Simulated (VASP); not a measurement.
# RhPb (P6/mmm) in VASP: single point with LDA

Aim: the single point of RhPb with LDA.

Everything below comes from runs of VASP 6.6.1. Logs are shortened: lines on timing, memory, paths and dates and some standing lists are left out, and cuts for length are marked.

## (1) The cell of the first run

Symmetry: P6/mmm, No. 191, hexagonal system. Conventional cell: a = 5.678 Å, b = 5.678 Å, c = 4.428 Å, α = 90.00°, β = 90.00°, γ = 120.00°. Rh (site symmetry mmm) has 6 Pb at 2.75 to 2.84 Å and 4 Rh at 2.84 Å within 3.6 Å. Within 3.6 Å of Pb (site symmetry -6m2) lie 6 Rh at 2.75 Å and 3 Pb at 3.28 Å. Pb (site symmetry 6/mmm) has 6 Rh at 2.84 Å within 3.7 Å.

## (2) Single point, LDA

Contents of INCAR:

```
PREC = Accurate
ENCUT = 500
EDIFF = 1E-6
ISMEAR = -1
SIGMA = 0.1
LREAL = F
LASPH = T
NELM = 120
ALGO = Normal
ISIF = 2
LWAVE = F
LCHARG = F
GGA = CA
NBANDS = 52
GGA_COMPAT = F
```

Contents of KPOINTS:

```
regular mesh
0
Gamma
  3 3 4
```

Contents of POSCAR:

```
RhPb
1.0
    5.6780000000      0.0000000000      0.0000000000
   -2.8390000000      4.9172920000      0.0000000000
    0.0000000000      0.0000000000      4.4280000000
Rh Pb
3 3
Direct
    0.5000000000      0.0000000000      0.0000000000
    0.5000000000      0.5000000000      0.0000000000
    0.0000000000      0.5000000000      0.0000000000
    0.3333333333      0.6666666667      0.5000000000
    0.6666666667      0.3333333333      0.5000000000
    0.0000000000      0.0000000000      0.0000000000
```

Potentials or basis: VASP PAW LDA potentials, release 64 (Rh_pv, Pb_d).

On the command line:

```sh
cat potpaw_LDA.64/Rh_pv/POTCAR potpaw_LDA.64/Pb_d/POTCAR > POTCAR
mpirun -np 1 vasp_std > vasp.out
```

OUTCAR:

```text
PREC = Accurate
   ENCUT = 500
   EDIFF = 1E-6
   ISMEAR = -1
   LREAL = F
   LASPH = T
   NELM = 120
   ISIF = 2
   GGA = CA

 ion  position               nearest neighbor table
   1  0.500  0.000  0.000-   4 2.75   5 2.75   4 2.75   5 2.75   2 2.84   3 2.84   2 2.84   3 2.84
                             6 2.84   6 2.84
   2  0.500  0.500  0.000-   4 2.75   5 2.75   4 2.75   5 2.75   1 2.84   6 2.84   1 2.84   6 2.84
                             3 2.84   3 2.84
   3  0.000  0.500  0.000-   4 2.75   5 2.75   4 2.75   5 2.75   1 2.84   6 2.84   6 2.84   1 2.84
                             2 2.84   2 2.84
   4  0.333  0.667  0.500-   1 2.75   1 2.75   3 2.75   3 2.75   2 2.75   2 2.75   5 3.28   5 3.28
                             5 3.28   6 3.96   6 3.96   6 3.96   6 3.96   6 3.96   6 3.96
   5  0.667  0.333  0.500-   1 2.75   1 2.75   3 2.75   3 2.75   2 2.75   2 2.75   4 3.28   4 3.28
                             4 3.28   6 3.96   6 3.96   6 3.96   6 3.96   6 3.96   6 3.96
   6  0.000  0.000  0.000-   2 2.84   3 2.84   3 2.84   2 2.84   1 2.84   1 2.84   5 3.96   5 3.96
                             4 3.96   4 3.96   5 3.96   4 3.96   5 3.96   4 3.96   5 3.96   4 3.96

  LATTYP: Found a hexagonal cell.
 ALAT       =     5.6780000000
 C/A-ratio  =     0.7798520606

  Lattice vectors:

 A1 = (   5.6780000000,   0.0000000000,   0.0000000000)
 A2 = (  -2.8390000000,   4.9172920000,   0.0000000000)
 A3 = (   0.0000000000,   0.0000000000,   4.4280000000)

Analysis of symmetry for initial positions (statically):
=====================================================================
 Subroutine PRICEL returns:
 Original cell was already a primitive cell.

 Routine SETGRP: Setting up the symmetry group for a
 hexagonal supercell.

 Subroutine GETGRP returns: Found 24 space group operations
 (whereof 24 operations were pure point group operations)
 out of a pool of 24 trial point group operations.

The static configuration has the point symmetry D_6h.

Analysis of symmetry for dynamics (positions and initial velocities):
=====================================================================
 Subroutine PRICEL returns:
 Original cell was already a primitive cell.

 Routine SETGRP: Setting up the symmetry group for a
 hexagonal supercell.

 Subroutine GETGRP returns: Found 24 space group operations
 (whereof 24 operations were pure point group operations)
 out of a pool of 24 trial point group operations.

The dynamic configuration has the point symmetry D_6h.

 Subroutine INISYM returns: Found 24 space group operations
 (whereof 24 operations are pure point group operations),
 and found     1 'primitive' translations

----------------------------------------------------------------------------------------

                                     Primitive cell

  volume of cell :     123.6315

  direct lattice vectors                    reciprocal lattice vectors
     5.678000000  0.000000000  0.000000000     0.176118352  0.101681983  0.000000000
    -2.839000000  4.917292000  0.000000000     0.000000000  0.203363965  0.000000000
     0.000000000  0.000000000  4.428000000     0.000000000  0.000000000  0.225835592

  length of vectors
     5.678000000  5.677999790  4.428000000     0.203363958  0.203363965  0.225835592

  position of ions in fractional coordinates (direct lattice)
     0.500000000  0.000000000  0.000000000
     0.500000000  0.500000000  0.000000000
     1.000000000  0.500000000  0.000000000
     0.333333333  0.666666667  0.500000000
     0.666666667  0.333333333  0.500000000
     0.000000000  0.000000000  0.000000000

  ion indices of the primitive-cell ions
   primitive index   ion index
                 1           1
                 2           2
                 3           3
                 4           4
                 5           5
                 6           6

----------------------------------------------------------------------------------------

 KPOINTS: regular mesh

Automatic generation of k-mesh.
 Grid dimensions read from file:
 generate k-points for:    3    3    4

 Generating k-lattice:

  Cartesian coordinates                     Fractional coordinates (reciprocal lattice)
     0.058706117  0.033893994  0.000000000     0.333333333 -0.000000000  0.000000000
     0.000000000  0.067787988  0.000000000     0.000000000  0.333333333  0.000000000
     0.000000000  0.000000000  0.056458898     0.000000000  0.000000000  0.250000000

  Length of vectors
     0.067787986  0.067787988  0.056458898

  Shift w.r.t. Gamma in fractional coordinates (k-lattice)
     0.000000000  0.000000000  0.000000000

 Subroutine IBZKPT returns following result:
 ===========================================

 Found      9 irreducible k-points:

 Following reciprocal coordinates:
            Coordinates               Weight
  0.000000  0.000000  0.000000      1.000000
  0.333333 -0.000000  0.000000      6.000000
  0.333333  0.333333  0.000000      2.000000
  0.000000  0.000000  0.250000      2.000000
  0.333333 -0.000000  0.250000     12.000000
  0.333333  0.333333  0.250000      4.000000
  0.000000  0.000000  0.500000      1.000000
  0.333333 -0.000000  0.500000      6.000000
  0.333333  0.333333  0.500000      2.000000
   k-points           NKPTS =      9   k-points in BZ     NKDIM =      9   number of bands    NBANDS=     52
   number of dos      NEDOS =    301   number of ions     NIONS =      6
   total plane-waves  NPLWV =  56448
   dimension x,y,z NGX =    42 NGY =   42 NGZ =   32
   dimension x,y,z NGXF=    84 NGYF=   84 NGZF=   64
   ions per type =               3   3
   NGX,Y,Z   is equivalent  to a cutoff of  12.30, 12.30, 12.01 a.u.
   NGXF,Y,Z  is equivalent  to a cutoff of  24.59, 24.59, 24.03 a.u.
 SYSTEM =  unknown system
   PREC   = accura    normal or accurate (medium, high low for compatibility)
   ISTART =      0    job   : 0-new  1-cont  2-samecut
   ICHARG =      2    charge: 1-file 2-atom 10-const
   ISPIN  =      1    spin polarized calculation?
   LNONCOLLINEAR =      F non collinear calculations
   LSORBIT =      F    spin-orbit coupling
   LASPH  =      T    aspherical Exc in radial PAW
   ENCUT  =  500.0 eV  36.75 Ry    6.06 a.u.  10.35 10.35  8.07*2*pi/ulx,y,z
   NELM   =    120;   NELMIN=  2; NELMDL= -5     # of ELM steps
   EDIFF  = 0.1E-05   stopping-criterion for ELM
   LREAL  =      F    real-space projection
   EDIFFG = 0.1E-04   stopping-criterion for IOM
   NSW    =      0    number of steps for IOM
   IBRION =     -1    ionic relax: 0-MD 1-quasi-New 2-CG
   NFREE  =      0    steps in history (QN), initial steepest desc. (CG)
   ISIF   =      2    stress and relaxation
   ISYM   =      2    0-nonsym 1-usesym 2-fastsym
   POTIM  = 0.5000    time-step for ionic-motion
   TEBEG  =    0.0;   TEEND  =   0.0 temperature during run
   PSTRESS=    0.0 pullay stress
   NELECT =      87.0000    total number of electrons
   NUPDOWN=      -1.0000    fix difference up-down
   EMIN   =  10.00;   EMAX   =-10.00  energy-range for DOS
   EFERMI =   0.00;   METHOD = LEGACY
   ISMEAR =    -1;   SIGMA  =   0.10  broadening in eV -4-tet -1-fermi 0-gaus
   EFERMI_NEDOS =   21; number of points for ismear=-14 and -15
   IALGO  =     38    algorithm
   IMIX   =      4    mixing-type and parameters
     AMIX     =   0.40;   BMIX     =  1.00
     AMIX_MAG =   1.60;   BMIX_MAG =  1.00
  volume/ion in A,a.u.               =      20.61       139.05
  Fermi-wavevector in a.u.,A,eV,Ry     =   1.456146  2.751717 28.849264  2.120361
  Thomas-Fermi vector in A             =   2.573098
   LORBIT       =      0    0 simple, 1 ext, 2 COOP (PROOUT), +10 PAW based schemes
   GGA     = CA    functional components
   LHFCALC =     F    Hartree Fock is set to
   AEXX    =    0.0000 exact exchange contribution
   IVDW    =     0    specifies the selected vdW correction
   LEPSILON=     F    determine dielectric tensor
   LRPA    =     F    only Hartree local field effects (RPA)
 non-spin polarized calculation
  energy-cutoff  :      500.00
  volume of cell :      123.63
 maximum number of plane-waves:      3166
 NGX is ok and might be reduce to    42

 number of electron      86.9999953 magnetization

 Free energy of the ion-electron system (eV)
  ---------------------------------------------------
  ext. energy  EPLUGINS =         0.00000000
  ---------------------------------------------------
  free energy    TOTEN  =       -39.36555095 eV

  energy without entropy =      -39.27456588  energy(sigma->0) =      -39.32005841

 E-fermi :   9.1207     XC(G=0): -11.9645

 val. band max:        9.0535118809   @ k =   0.0000   0.0000   0.2500
 cond. band min:       9.1963232344   @ k =   0.3333  -0.0000   0.5000
 fundamental gap:      0.1428113535
 Fermi energy:         9.1207313768

 k-point     1 :       0.0000    0.0000    0.0000
  band No.  band energies     occupation
      1     -36.9135      2.00000
      2     -36.7577      2.00000
      3     -36.7230      2.00000
      4     -36.7230      2.00000
      5     -36.7215      2.00000
      6     -36.7215      2.00000
[... 44 lines left out ...]
     51      13.5218      0.00000
     52      14.3785      0.00000

 k-point     2 :       0.3333   -0.0000    0.0000
  band No.  band energies     occupation
      1     -36.8593      2.00000
      2     -36.7504      2.00000
      3     -36.7303      2.00000
      4     -36.7262      2.00000
      5     -36.7230      2.00000
      6     -36.6838      2.00000
[... 44 lines left out ...]
     51      13.6352      0.00000
     52      14.0026      0.00000

 k-point     3 :       0.3333    0.3333    0.0000
  band No.  band energies     occupation
      1     -36.7848      2.00000
      2     -36.7848      2.00000
      3     -36.7404      2.00000
      4     -36.7404      2.00000
      5     -36.7230      2.00000
      6     -36.6477      2.00000
[... 44 lines left out ...]
     51      13.6514      0.00000
     52      14.7136      0.00000
[... 221 lines left out ...]
 k-point     8 :       0.3333   -0.0000    0.5000
  band No.  band energies     occupation
      1     -36.8577      2.00000
      2     -36.7532      2.00000
      3     -36.7309      2.00000
      4     -36.7263      2.00000
      5     -36.7227      2.00000
      6     -36.6842      2.00000
[... 44 lines left out ...]
     51      14.1797      0.00000
     52      15.4929      0.00000

 k-point     9 :       0.3333    0.3333    0.5000
  band No.  band energies     occupation
      1     -36.7840      2.00000
      2     -36.7840      2.00000
      3     -36.7421      2.00000
      4     -36.7421      2.00000
      5     -36.7227      2.00000
      6     -36.6476      2.00000
[... 44 lines left out ...]
     51      13.3980      0.00000
     52      15.8247      0.00000

------------------------ aborting loop because EDIFF is reached ----------------------------------------

  FORCE on cell =-STRESS in cart. coord.  units (eV):
  Direction    XX          YY          ZZ          XY          YZ          ZX
  --------------------------------------------------------------------------------------
  -------------------------------------------------------------------------------------
  Total       -2.2032433     -2.2032430     -2.3384296      0.0000000      0.0000000      0.0000000
  in kB      -28.5524930    -28.5524902    -30.3044131      0.0000000      0.0000000      0.0000000
  external PRESSURE =     -29.1364654 kB  Pullay stress =       0.0000000 kB

 VOLUME and BASIS-vectors are now :
 -----------------------------------------------------------------------------
  energy-cutoff  :      500.00
  volume of cell :      123.63
      direct lattice vectors                 reciprocal lattice vectors
     5.678000000  0.000000000  0.000000000     0.176118352  0.101681983  0.000000000
    -2.839000000  4.917292000  0.000000000     0.000000000  0.203363965  0.000000000
     0.000000000  0.000000000  4.428000000     0.000000000  0.000000000  0.225835592

 POSITION                                       TOTAL-FORCE (eV/Angst)
 -----------------------------------------------------------------------------------
      2.83900      0.00000      0.00000        -0.000000     -0.000000      0.000000
      1.41950      2.45865      0.00000        -0.000000     -0.000000      0.000000
     -1.41950      2.45865      0.00000        -0.000000     -0.000000      0.000000
     -0.00000      3.27819      2.21400         0.000000      0.000000      0.000000
      2.83900      1.63910      2.21400         0.000000     -0.000000     -0.000000
      0.00000      0.00000      0.00000        -0.000000     -0.000000      0.000000
 -----------------------------------------------------------------------------------
    total drift:                                0.000000     -0.000000     -0.000000

  FREE ENERGIE OF THE ION-ELECTRON SYSTEM (eV)
  ---------------------------------------------------
  free  energy   TOTEN  =       -39.3655509459 eV

  energy  without entropy=      -39.2745658821  energy(sigma->0) =      -39.32005841
```

Run time: 66 s. Hardware: 1 thread of Intel Xeon (Emerald Rapids), shared host; peak memory 0.21 GiB.

What came out:

| Quantity | Value |
| --- | --- |
| Free energy | -39.3656 eV |
| Pressure | -2.9 GPa |
| Band gap on the k mesh | zero (an odd number of electrons rules out a gap without spin polarisation) |

Levels at points of the mesh, in eV from the Fermi level:
```csv
k point,band 42,band 43,band 44,band 45,band 46,band 47
"(0.00, 0.00, 0.00)",-0.96,-0.96,-0.11,0.56,1.96,1.96
"(0.00, 0.00, 0.50)",-0.87,-0.87,-0.80,-0.80,-0.57,0.21
```

Caveat: the k points lie up to 0.43 Å⁻¹ apart, too coarse for converged energies and pressures of a metal; spin-orbit coupling is left out, which moves the levels of the heavy elements.

The gap in the log of VASP goes by the Fermi energy; the results here count the filled bands.